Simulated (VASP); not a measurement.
# Pb2ClF2 in VASP: single point with PBE

Aim: the single point of Pb2ClF2 with PBE.

Program: VASP 6.6.1. These are calculated values, not measurements. Logs are shortened: lines on timing, memory, paths and dates and some standing lists are left out, and cuts for length are marked.

### Step 1. The cell of the first run

The cell holds a slab with vacuum, 10 atoms: a = 4.106 Å, b = 4.106 Å, c = 28.196 Å, α = 90.00°, β = 90.00°, γ = 90.00°.

### Step 2. Single point, PBE

INCAR

```
PREC = Accurate ; ENCUT = 520
EDIFF = 1E-6 ; ISMEAR = 0
SIGMA = 0.05 ; LREAL = False
LASPH = True ; NELM = 120
ALGO = Normal ; ISIF = 2
LWAVE = False ; LCHARG = False
LDIPOL = True ; IDIPOL = 3
DIPOL = 0.5 0.5 0.504 ; GGA = PE
NBANDS = 60 ; GGA_COMPAT = False
NELMDL = -8
```

KPOINTS

```
regular mesh
0
Gamma
  6 6 1
```

POSCAR

```
Pb2ClF2
1.0
    4.1062000000      0.0000000000      0.0000000000
    0.0000000000      4.1062000000      0.0000000000
    0.0000000000      0.0000000000     28.1964505833
Pb F Cl
4 4 2
Direct
    0.0000000000      0.5000000000      0.3191891112
    0.5000000000      0.0000000000      0.4245233105
    0.0000000000      0.5000000000      0.5816304024
    0.5000000000      0.0000000000      0.6921502581
    0.0000000000      0.0000000000      0.3718562108
    0.5000000000      0.5000000000      0.3718562108
    0.0000000000      0.0000000000      0.6357134120
    0.5000000000      0.5000000000      0.6357134120
    0.0000000000      0.5000000000      0.4619412902
    0.5000000000      0.0000000000      0.5418257417
```

Potentials or basis: VASP PAW PBE potentials, release 64 (Pb_d, F, Cl).

Launch:

```sh
$ cat potpaw_PBE.64/Pb_d/POTCAR potpaw_PBE.64/F/POTCAR potpaw_PBE.64/Cl/POTCAR > POTCAR
$ mpirun -np 1 vasp_std > vasp.out
```

OUTCAR:

```text
PREC = Accurate
   ENCUT = 520
   EDIFF = 1E-6
   ISMEAR = 0
   LREAL = False
   LASPH = True
   NELM = 120
   ISIF = 2
   GGA = PE
   NELMDL = -8

 ion  position               nearest neighbor table
   1  0.000  0.500  0.319-   5 2.53   6 2.53   5 2.53   6 2.53
   2  0.500  0.000  0.425-   5 2.53   6 2.53   6 2.53   5 2.53   9 3.09   9 3.09   9 3.09   9 3.09
                            10 3.31
   3  0.000  0.500  0.582-   7 2.56   8 2.56   7 2.56   8 2.56  10 3.11  10 3.11  10 3.11  10 3.11
                             9 3.37
   4  0.500  0.000  0.692-   7 2.60   8 2.60   8 2.60   7 2.60
   5  0.000  0.000  0.372-   1 2.53   1 2.53   2 2.53   2 2.53
   6  0.500  0.500  0.372-   1 2.53   1 2.53   2 2.53   2 2.53
   7  0.000  0.000  0.636-   3 2.56   3 2.56   4 2.60   4 2.60
   8  0.500  0.500  0.636-   3 2.56   3 2.56   4 2.60   4 2.60
   9  0.000  0.500  0.462-   2 3.09   2 3.09   2 3.09   2 3.09   3 3.37
  10  0.500  0.000  0.542-   3 3.11   3 3.11   3 3.11   3 3.11   2 3.31

  LATTYP: Found a simple tetragonal cell.
 ALAT       =     4.1062000000
 C/A-ratio  =     6.8667991290

  Lattice vectors:

 A1 = (   4.1062000000,   0.0000000000,   0.0000000000)
 A2 = (   0.0000000000,   4.1062000000,   0.0000000000)
 A3 = (   0.0000000000,   0.0000000000,  28.1964505833)

Analysis of symmetry for initial positions (statically):
=====================================================================
 Subroutine PRICEL returns:
 Original cell was already a primitive cell.

 Routine SETGRP: Setting up the symmetry group for a
 simple tetragonal supercell.

 Subroutine GETGRP returns: Found  8 space group operations
 (whereof  4 operations were pure point group operations)
 out of a pool of 16 trial point group operations.

The static configuration has the point symmetry C_2v.
 The point group associated with its full space group is C_4v.

Analysis of symmetry for dynamics (positions and initial velocities):
=====================================================================
 Subroutine PRICEL returns:
 Original cell was already a primitive cell.

 Routine SETGRP: Setting up the symmetry group for a
 simple tetragonal supercell.

 Subroutine GETGRP returns: Found  8 space group operations
 (whereof  4 operations were pure point group operations)
 out of a pool of 16 trial point group operations.

The dynamic configuration has the point symmetry C_2v.
 The point group associated with its full space group is C_4v.

 Subroutine INISYM returns: Found  8 space group operations
 (whereof  4 operations are pure point group operations),
 and found     1 'primitive' translations

----------------------------------------------------------------------------------------

                                     Primitive cell

  volume of cell :     475.4169

  direct lattice vectors                    reciprocal lattice vectors
     4.106200000  0.000000000  0.000000000     0.243534168  0.000000000  0.000000000
     0.000000000  4.106200000  0.000000000     0.000000000  0.243534168  0.000000000
     0.000000000  0.000000000 28.196450583     0.000000000  0.000000000  0.035465457

  length of vectors
     4.106200000  4.106200000 28.196450583     0.243534168  0.243534168  0.035465457

  position of ions in fractional coordinates (direct lattice)
     0.000000000  0.500000000  0.319189111
     0.500000000  0.000000000  0.424523310
     0.000000000  0.500000000  0.581630402
     0.500000000  0.000000000  0.692150258
     0.000000000  0.000000000  0.371856211
     0.500000000  0.500000000  0.371856211
     0.000000000  0.000000000  0.635713412
     0.500000000  0.500000000  0.635713412
     0.000000000  0.500000000  0.461941290
     0.500000000  0.000000000  0.541825742

  ion indices of the primitive-cell ions
   primitive index   ion index
                 1           1
                 2           2
                 3           3
                 4           4
                 5           5
                 6           6
                 7           7
                 8           8
                 9           9
                10          10

----------------------------------------------------------------------------------------

 KPOINTS: regular mesh

Automatic generation of k-mesh.
 Grid dimensions read from file:
 generate k-points for:    6    6    1

 Generating k-lattice:

  Cartesian coordinates                     Fractional coordinates (reciprocal lattice)
     0.040589028  0.000000000  0.000000000     0.166666667  0.000000000  0.000000000
     0.000000000  0.040589028  0.000000000     0.000000000  0.166666667  0.000000000
     0.000000000  0.000000000  0.035465457     0.000000000  0.000000000  1.000000000

  Length of vectors
     0.040589028  0.040589028  0.035465457

  Shift w.r.t. Gamma in fractional coordinates (k-lattice)
     0.000000000  0.000000000  0.000000000

 Subroutine IBZKPT returns following result:
 ===========================================

 Found     10 irreducible k-points:

 Following reciprocal coordinates:
            Coordinates               Weight
  0.000000  0.000000  0.000000      1.000000
  0.166667  0.000000  0.000000      4.000000
  0.333333  0.000000  0.000000      4.000000
  0.500000  0.000000  0.000000      2.000000
  0.166667  0.166667  0.000000      4.000000
  0.333333  0.166667  0.000000      8.000000
  0.500000  0.166667  0.000000      4.000000
  0.333333  0.333333  0.000000      4.000000
  0.500000  0.333333  0.000000      4.000000
  0.500000  0.500000  0.000000      1.000000
   k-points           NKPTS =     10   k-points in BZ     NKDIM =     10   number of bands    NBANDS=     60
   number of dos      NEDOS =    301   number of ions     NIONS =     10
   total plane-waves  NPLWV = 215040
   dimension x,y,z NGX =    32 NGY =   32 NGZ =  210
   dimension x,y,z NGXF=    64 NGYF=   64 NGZF=  420
   ions per type =               4   4   2
   NGX,Y,Z   is equivalent  to a cutoff of  12.96, 12.96, 12.38 a.u.
   NGXF,Y,Z  is equivalent  to a cutoff of  25.91, 25.91, 24.76 a.u.
 SYSTEM =  unknown system
   PREC   = accura    normal or accurate (medium, high low for compatibility)
   ISTART =      0    job   : 0-new  1-cont  2-samecut
   ICHARG =      2    charge: 1-file 2-atom 10-const
   ISPIN  =      1    spin polarized calculation?
   LNONCOLLINEAR =      F non collinear calculations
   LSORBIT =      F    spin-orbit coupling
   LASPH  =      T    aspherical Exc in radial PAW
   ENCUT  =  520.0 eV  38.22 Ry    6.18 a.u.   7.63  7.63 52.43*2*pi/ulx,y,z
   NELM   =    120;   NELMIN=  2; NELMDL= -8     # of ELM steps
   EDIFF  = 0.1E-05   stopping-criterion for ELM
   LREAL  =      F    real-space projection
   EDIFFG = 0.1E-04   stopping-criterion for IOM
   NSW    =      0    number of steps for IOM
   IBRION =     -1    ionic relax: 0-MD 1-quasi-New 2-CG
   NFREE  =      0    steps in history (QN), initial steepest desc. (CG)
   ISIF   =      2    stress and relaxation
   ISYM   =      2    0-nonsym 1-usesym 2-fastsym
   POTIM  = 0.5000    time-step for ionic-motion
   TEBEG  =    0.0;   TEEND  =   0.0 temperature during run
   PSTRESS=    0.0 pullay stress
   NELECT =      98.0000    total number of electrons
   NUPDOWN=      -1.0000    fix difference up-down
   EMIN   =  10.00;   EMAX   =-10.00  energy-range for DOS
   EFERMI =   0.00;   METHOD = LEGACY
   ISMEAR =     0;   SIGMA  =   0.05  broadening in eV -4-tet -1-fermi 0-gaus
   EFERMI_NEDOS =   21; number of points for ismear=-14 and -15
   IALGO  =     38    algorithm
   IMIX   =      4    mixing-type and parameters
     AMIX     =   0.40;   BMIX     =  1.00
     AMIX_MAG =   1.60;   BMIX_MAG =  1.00
  volume/ion in A,a.u.               =      47.54       320.83
  Fermi-wavevector in a.u.,A,eV,Ry     =   0.967072  1.827500 12.724543  0.935228
  Thomas-Fermi vector in A             =   2.096927
   LORBIT       =      0    0 simple, 1 ext, 2 COOP (PROOUT), +10 PAW based schemes
   GGA     = PE    functional components
   LHFCALC =     F    Hartree Fock is set to
   AEXX    =    0.0000 exact exchange contribution
   IVDW    =     0    specifies the selected vdW correction
   LEPSILON=     F    determine dielectric tensor
   LRPA    =     F    only Hartree local field effects (RPA)
 non-spin polarized calculation
 Gauss-broadening in eV      SIGMA  =   0.05
  energy-cutoff  :      520.00
  volume of cell :      475.42
 maximum number of plane-waves:     12839
 NGX is ok and might be reduce to    32
   NGX = 15   NGY = 15   NGZ =105

 dipolmoment           0.000000      0.000000     -0.000381 electrons x Angstroem

 number of electron      98.0000029 magnetization

 dipolmoment           0.000000      0.000000      0.004438 electrons x Angstroem

 Free energy of the ion-electron system (eV)
  ---------------------------------------------------
  ext. energy  EPLUGINS =         0.00000000
  ---------------------------------------------------
  free energy    TOTEN  =       -40.24320900 eV

  energy without entropy =      -40.23067606  energy(sigma->0) =      -40.23694253

 E-fermi :   0.9372     XC(G=0):  -4.9177

 val. band max:        0.9357188681   @ k =   0.3333   0.1667   0.0000
 cond. band min:       0.9605924886   @ k =   0.3333   0.1667   0.0000
 fundamental gap:      0.0248736205
 Fermi energy:         0.9371572875

 k-point     1 :       0.0000    0.0000    0.0000
  band No.  band energies     occupation
      1     -23.8557      2.00000
      2     -23.4301      2.00000
      3     -23.3764      2.00000
      4     -22.9579      2.00000
      5     -17.2934      2.00000
      6     -17.2591      2.00000
[... 52 lines left out ...]
     59       4.4805      0.00000
     60       4.9279      0.00000

 k-point     2 :       0.1667    0.0000    0.0000
  band No.  band energies     occupation
      1     -23.8261      2.00000
      2     -23.4574      2.00000
      3     -23.3476      2.00000
      4     -22.9849      2.00000
      5     -17.2907      2.00000
      6     -17.2582      2.00000
[... 52 lines left out ...]
     59       4.2684      0.00000
     60       4.4253      0.00000

 k-point     3 :       0.3333    0.0000    0.0000
  band No.  band energies     occupation
      1     -23.7459      2.00000
      2     -23.5330      2.00000
      3     -23.2692      2.00000
      4     -23.0598      2.00000
      5     -17.2867      2.00000
      6     -17.2564      2.00000
[... 430 lines left out ...]
     59       4.4901      0.00000
     60       4.5207      0.00000

 k-point    10 :       0.5000    0.5000    0.0000
  band No.  band energies     occupation
      1     -23.6271      2.00000
      2     -23.6271      2.00000
      3     -23.1536      2.00000
      4     -23.1536      2.00000
      5     -17.2663      2.00000
      6     -17.2041      2.00000
[... 52 lines left out ...]
     59       4.0647      0.00000
     60       4.0647      0.00000

------------------------ aborting loop because EDIFF is reached ----------------------------------------

 vacuum level on the upper side and lower side of the slab       (xc-potential included)        -0.140        -0.186

  FORCE on cell =-STRESS in cart. coord.  units (eV):
  Direction    XX          YY          ZZ          XY          YZ          ZX
  --------------------------------------------------------------------------------------
  -------------------------------------------------------------------------------------
  Total       -1.5567493     -1.5567493      1.4820851      0.0000000      0.0000000      0.0000000
  in kB       -5.2463181     -5.2463181      4.9946962      0.0000000      0.0000000      0.0000000
  external PRESSURE =      -1.8326467 kB  Pullay stress =       0.0000000 kB

 VOLUME and BASIS-vectors are now :
 -----------------------------------------------------------------------------
  energy-cutoff  :      520.00
  volume of cell :      475.42
      direct lattice vectors                 reciprocal lattice vectors
     4.106200000  0.000000000  0.000000000     0.243534168  0.000000000  0.000000000
     0.000000000  4.106200000  0.000000000     0.000000000  0.243534168  0.000000000
     0.000000000  0.000000000 28.196450583     0.000000000  0.000000000  0.035465457

 POSITION                                       TOTAL-FORCE (eV/Angst)
 -----------------------------------------------------------------------------------
      0.00000      2.05310      9.00000         0.000000      0.000000     -0.493130
      2.05310      0.00000     11.97005         0.000000      0.000000      0.520865
      0.00000      2.05310     16.39991         0.000000      0.000000     -0.008330
      2.05310      0.00000     19.51618         0.000000      0.000000      0.005593
      0.00000      0.00000     10.48503         0.000000      0.000000     -0.049575
      2.05310      2.05310     10.48503         0.000000      0.000000     -0.049575
      0.00000      0.00000     17.92486         0.000000      0.000000      0.002252
      2.05310      2.05310     17.92486         0.000000      0.000000      0.002252
      0.00000      2.05310     13.02510         0.000000      0.000000      0.064489
      2.05310      0.00000     15.27756         0.000000      0.000000      0.005160
 -----------------------------------------------------------------------------------
    total drift:                                0.000000      0.000000      0.000567

  FREE ENERGIE OF THE ION-ELECTRON SYSTEM (eV)
  ---------------------------------------------------
  free  energy   TOTEN  =       -40.2432090040 eV

  energy  without entropy=      -40.2306760641  energy(sigma->0) =      -40.23694253

 vacuum level on the upper side and lower side of the slab         3.715         3.672
```

Wall time 9.5 min (1 thread of Intel Xeon Platinum 8488C (Sapphire Rapids), shared host); peak memory 0.63 GiB.

What came out:

- Free energy: -40.2432 eV
- Largest force: 0.521 eV/Å
- Band gap on the k mesh: zero (bands 49 and 50 overlap by 0.86 eV)

Forces in eV/Å, atoms in the order of the input:
```
Pb   0.000  0.000 -0.493
Pb   0.000  0.000  0.521
Pb   0.000  0.000 -0.008
Pb   0.000  0.000  0.006
F    0.000  0.000 -0.050
F    0.000  0.000 -0.050
F    0.000  0.000  0.002
F    0.000  0.000  0.002
Cl   0.000  0.000  0.064
Cl   0.000  0.000  0.005
```

Caveat: spin-orbit coupling is left out, which moves the levels of the heavy elements.

The gap in the log of VASP goes by the Fermi energy; the results here count the filled bands.